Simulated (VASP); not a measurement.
# Ga (C2/c) in VASP: further runs

Runs on Ga. Level: LDA. Tasks: single point.

All numbers are computed with VASP 6.6.1; they aren't measurements. Logs are shortened: lines on timing, memory, paths and dates and some standing lists are left out, and cuts for length are marked.

### Step 1. The cell of the first run

The structure is monoclinic, space group C2/c (No. 15). The conventional cell has a = 2.713 Å, b = 7.746 Å, c = 3.314 Å, α = 90.00°, β = 95.41°, γ = 90.00°. Ga (site symmetry 2) has 10 Ga at 2.66 to 3.31 Å within 3.5 Å.

### Step 2. Single point, LDA (17.33 Å³/atom)

File INCAR:

```
PREC     = Accurate       # precision mode
ENCUT    = 500            # plane-wave cutoff, eV
EDIFF    = 1E-6           # SCF threshold, eV
ISMEAR   = -1             # smearing method
SIGMA    = 0.1            # smearing width, eV
LREAL    = False          # projectors in reciprocal space
LASPH    = True           # aspherical terms in the spheres
NELM     = 120            # most SCF steps
ALGO     = Normal         # electronic algorithm
ISIF     = 2              # what is computed and relaxed
LWAVE    = False          # write WAVECAR
LCHARG   = False          # write CHGCAR
GGA      = CA             # functional
NBANDS   = 20             # bands
GGA_COMPAT= False
```

File KPOINTS:

```
regular mesh
0
Gamma
  14 14 11
```

File POSCAR:

```
Ga
1.0
    1.3560261935     -3.8729045446     -0.0407396535
    1.3560261935      3.8729045446     -0.0407396535
   -0.2132505211      0.0000000000      3.3071745849
Ga
2
Direct
    0.8660623420      0.1339376580      0.2500000000
    0.1339376580      0.8660623420      0.7500000000
```

Potentials or basis: VASP PAW LDA potentials, release 64 (Ga_d).

The run is started by

```bash
> cat potpaw_LDA.64/Ga_d/POTCAR > POTCAR
> mpirun -np 1 vasp_std > vasp.out
```

OUTCAR:

```text
PREC = Accurate
   ENCUT = 500
   EDIFF = 1E-6
   ISMEAR = -1
   LREAL = False
   LASPH = True
   NELM = 120
   ISIF = 2
   GGA = CA

 ion  position               nearest neighbor table
   1  0.866  0.134  0.250-   2 2.66   2 2.66   2 2.72   2 2.72   2 2.87   2 2.87
   2  0.134  0.866  0.750-   1 2.66   1 2.66   1 2.72   1 2.72   1 2.87   1 2.87

  LATTYP: Found a base centered monoclinic cell.
 ALAT       =     2.7132760691
 B/A-ratio  =     2.8547810440
 C/A-ratio  =     1.2214174641
 COS(beta)  =    -0.0942861527

  Lattice vectors:

 A1 = (   1.3560261935,  -3.8729045446,  -0.0407396535)
 A2 = (   1.3560261935,   3.8729045446,  -0.0407396535)
 A3 = (  -0.2132505211,   0.0000000000,   3.3071745849)

Analysis of symmetry for initial positions (statically):
=====================================================================
 Subroutine PRICEL returns:
 Original cell was already a primitive cell.

 Routine SETGRP: Setting up the symmetry group for a
 base centered monoclinic supercell.

 Subroutine GETGRP returns: Found  4 space group operations
 (whereof  2 operations were pure point group operations)
 out of a pool of  4 trial point group operations.

The static configuration has the point symmetry S_2 .
 The point group associated with its full space group is C_2h.

Analysis of symmetry for dynamics (positions and initial velocities):
=====================================================================
 Subroutine PRICEL returns:
 Original cell was already a primitive cell.

 Routine SETGRP: Setting up the symmetry group for a
 base centered monoclinic supercell.

 Subroutine GETGRP returns: Found  4 space group operations
 (whereof  2 operations were pure point group operations)
 out of a pool of  4 trial point group operations.

The dynamic configuration has the point symmetry S_2 .
 The point group associated with its full space group is C_2h.

 Subroutine INISYM returns: Found  4 space group operations
 (whereof  2 operations are pure point group operations),
 and found     1 'primitive' translations

----------------------------------------------------------------------------------------

                                     Primitive cell

  volume of cell :      34.6697

  direct lattice vectors                    reciprocal lattice vectors
     1.356026193 -3.872904545 -0.040739654     0.369440133 -0.129102072  0.023821936
     1.356026193  3.872904545 -0.040739654     0.369440133  0.129102072  0.023821936
    -0.213250521  0.000000000  3.307174585     0.009101946  0.000000000  0.302959813

  length of vectors
[... 75 lines left out ...]
   ICHARG =      2    charge: 1-file 2-atom 10-const
   ISPIN  =      1    spin polarized calculation?
   LNONCOLLINEAR =      F non collinear calculations
   LSORBIT =      F    spin-orbit coupling
   LASPH  =      T    aspherical Exc in radial PAW
   ENCUT  =  500.0 eV  36.75 Ry    6.06 a.u.   7.48  7.48  6.04*2*pi/ulx,y,z
   NELM   =    120;   NELMIN=  2; NELMDL= -5     # of ELM steps
   EDIFF  = 0.1E-05   stopping-criterion for ELM
   LREAL  =      F    real-space projection
   EDIFFG = 0.1E-04   stopping-criterion for IOM
   NSW    =      0    number of steps for IOM
   IBRION =     -1    ionic relax: 0-MD 1-quasi-New 2-CG
   NFREE  =      0    steps in history (QN), initial steepest desc. (CG)
   ISIF   =      2    stress and relaxation
   ISYM   =      2    0-nonsym 1-usesym 2-fastsym
   POTIM  = 0.5000    time-step for ionic-motion
   TEBEG  =    0.0;   TEEND  =   0.0 temperature during run
   PSTRESS=    0.0 pullay stress
   NELECT =      26.0000    total number of electrons
   NUPDOWN=      -1.0000    fix difference up-down
   EMIN   =  10.00;   EMAX   =-10.00  energy-range for DOS
   EFERMI =   0.00;   METHOD = LEGACY
   ISMEAR =    -1;   SIGMA  =   0.10  broadening in eV -4-tet -1-fermi 0-gaus
   EFERMI_NEDOS =   21; number of points for ismear=-14 and -15
   IALGO  =     38    algorithm
   IMIX   =      4    mixing-type and parameters
     AMIX     =   0.40;   BMIX     =  1.00
     AMIX_MAG =   1.60;   BMIX_MAG =  1.00
  volume/ion in A,a.u.               =      17.33       116.98
  Fermi-wavevector in a.u.,A,eV,Ry     =   1.487360  2.810702 30.099336  2.212239
  Thomas-Fermi vector in A             =   2.600530
   LORBIT       =      0    0 simple, 1 ext, 2 COOP (PROOUT), +10 PAW based schemes
   GGA     = CA    functional components
   LHFCALC =     F    Hartree Fock is set to
   AEXX    =    0.0000 exact exchange contribution
   IVDW    =     0    specifies the selected vdW correction
   LEPSILON=     F    determine dielectric tensor
   LRPA    =     F    only Hartree local field effects (RPA)
 non-spin polarized calculation
  energy-cutoff  :      500.00
  volume of cell :       34.67
 maximum number of plane-waves:       899
 NGX is ok and might be reduce to    30

 number of electron      26.0000002 magnetization

 Free energy of the ion-electron system (eV)
  ---------------------------------------------------
  ext. energy  EPLUGINS =         0.00000000
  ---------------------------------------------------
  free energy    TOTEN  =        -7.17403196 eV

  energy without entropy =       -7.15113527  energy(sigma->0) =       -7.16258362

 E-fermi :   6.0162     XC(G=0): -11.7182

 val. band max:        6.0153612789   @ k =  -0.2143   0.1429   0.4545
 cond. band min:       6.0196447565   @ k =  -0.1429  -0.2143   0.1818
 fundamental gap:      0.0042834777
 Fermi energy:         6.0161963406

 k-point     1 :       0.0000    0.0000    0.0000
  band No.  band energies     occupation
      1      -9.3096      2.00000
      2      -9.2958      2.00000
      3      -9.2380      2.00000
      4      -9.2321      2.00000
      5      -8.9197      2.00000
      6      -8.9133      2.00000
[... 541 lines left out ...]
     19      17.1943      0.00000
     20      19.1106      0.00000

 [... further k-points ...]
[... 5 lines left out ...]
  --------------------------------------------------------------------------------------
  -------------------------------------------------------------------------------------
  Total        0.1356848      0.0383082     -0.1285459      0.0000000      0.0000000      0.0399365
  in kB        6.2703542      1.7703224     -5.9404452      0.0000000      0.0000000      1.8455728
  external PRESSURE =       0.7000771 kB  Pullay stress =       0.0000000 kB

 VOLUME and BASIS-vectors are now :
 -----------------------------------------------------------------------------
  energy-cutoff  :      500.00
  volume of cell :       34.67
      direct lattice vectors                 reciprocal lattice vectors
     1.356026193 -3.872904545 -0.040739654     0.369440133 -0.129102072  0.023821936
     1.356026193  3.872904545 -0.040739654     0.369440133  0.129102072  0.023821936
    -0.213250521  0.000000000  3.307174585     0.009101946  0.000000000  0.302959813

 POSITION                                       TOTAL-FORCE (eV/Angst)
 -----------------------------------------------------------------------------------
      1.30271     -2.83545      0.78605        -0.000000     -0.010447      0.000000
      1.19609      2.83545      2.43964         0.000000      0.010447     -0.000000
 -----------------------------------------------------------------------------------
    total drift:                               -0.000000     -0.000000      0.000000

  FREE ENERGIE OF THE ION-ELECTRON SYSTEM (eV)
  ---------------------------------------------------
  free  energy   TOTEN  =        -7.1740319593 eV

  energy  without entropy=       -7.1511352742  energy(sigma->0) =       -7.16258362
```

Wall time 5.6 min (1 thread of Oxide Virtual Turin-like, shared host); peak memory 0.34 GiB.

Results:

- Free energy: -7.1740 eV
- Pressure: 0.1 GPa
- Largest force: 0.010 eV/Å
- Band gap on the k mesh: zero (bands 13 and 14 overlap by 7.90 eV)

Forces in eV/Å, atoms in the order of the input:
```
Ga   0.000 -0.010  0.000
Ga   0.000  0.010  0.000
```

### Step 3. Single point, LDA (18.72 Å³/atom)

This run uses another cell than the first one, of 18.72 Å³/atom.

File INCAR:

```
SYSTEM = Ga
PREC = Accurate
ENCUT = 500
EDIFF = 1E-6
ISMEAR = -1
SIGMA = 0.1
LREAL = .FALSE.
LASPH = .TRUE.
NELM = 120
ALGO = Normal
ISIF = 2
LWAVE = .FALSE.
LCHARG = .FALSE.
NBANDS = 20
GGA_COMPAT = .FALSE.
```

File KPOINTS:

```
Automatic mesh
0
G
  14 14 11
  0 0 0
```

File POSCAR:

```
Ga
1.0
    1.3912633043     -3.9735441691     -0.0417982965
    1.3912633043      3.9735441691     -0.0417982965
   -0.2187919570      0.0000000000      3.3931133950
Ga
2
Direct
    0.8660623420      0.1339376580      0.2500000000
    0.1339376580      0.8660623420      0.7500000000
```

Potentials or basis: VASP PAW LDA potentials, release 64 (Ga_d).

The run is started by

```bash
> cat potpaw_LDA.64/Ga_d/POTCAR > POTCAR
> mpirun -np 1 vasp_std > vasp.out
```

Run time: 6.2 min. Hardware: 1 thread of Oxide Virtual Turin-like, shared host; peak memory 0.38 GiB.

Results (log left out):

```
Free energy            : -7.1378 eV
Pressure               : -4.1 GPa
Largest force          : 0.008 eV/Å
Band gap on the k mesh : zero (bands 13 and 14 overlap by 7.39 eV)
```

Forces on the atoms (eV/Å):
```
Ga   0.000  0.008  0.000
Ga   0.000 -0.008  0.000
```

Stress tensor (GPa, compression positive):
```
-3.89  0.00  0.16
 0.00 -4.12  0.00
 0.16  0.00 -4.43
```

Levels at points of the mesh, in eV from the Fermi level:
```csv
k point,band 10,band 11,band 12,band 13,band 14,band 15,band 16,band 17
"(0.00, 0.00, 0.00)",-14.66,-11.12,-1.74,-1.42,1.31,5.28,9.52,10.03
"(0.50, 0.00, 0.00)",-14.69,-5.96,-4.96,-1.16,0.23,4.89,7.09,7.40
"(0.50, 0.50, 0.00)",-14.73,-9.06,-8.29,3.57,4.48,5.54,5.83,7.50
```

Caveat: the cell stands under tension.
